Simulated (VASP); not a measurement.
Here is a VASP 6.6.1 calculation.

The input INCAR:

```
PREC = Accurate
ENCUT = 600
EDIFF = 1E-6
ISMEAR = -1
SIGMA = 0.1
LREAL = F
LASPH = T
NELM = 120
ALGO = Normal
ISIF = 2
LWAVE = F
LCHARG = F
GGA = PE
NBANDS = 14
GGA_COMPAT = F
```

The input KPOINTS:

```
regular mesh
0
Gamma
  8 8 8
```

The input POSCAR:

```
FeO
1.0
    0.0000000000      1.9822290000      1.9822290000
    1.9822290000      0.0000000000      1.9822290000
    1.9822290000      1.9822290000      0.0000000000
Fe O
1 1
Direct
    0.0000000000      0.0000000000      0.0000000000
    0.5000000000      0.5000000000      0.5000000000
```

Potentials or basis: VASP PAW PBE potentials, release 64 (Fe, O).

Launch:

```bash
$ cat potpaw_PBE.64/Fe/POTCAR potpaw_PBE.64/O/POTCAR > POTCAR
$ mpirun -np 1 vasp_std > vasp.out
```

Problem. Predict the pressure.

Solution. 30.9 GPa.

Problem. What does it give for the band gap on the k mesh?

Solution. Zero (band 7 reaches 8.74 eV, above the bottom of band 8 at 7.44 eV).

Caveat: the run has no spin polarisation; semilocal functionals often make such compounds metallic where correlation or magnetic order opens a gap, which also shifts bond lengths. Spin polarisation is off, so any magnetic state and its effect on volume and gap are missing.

Timing: the PBE single point behind this (2 atoms in its input) took 14 s (wall time) on one MPI rank of Intel Xeon 8259CL. The host was shared with other jobs, which can slow a run.
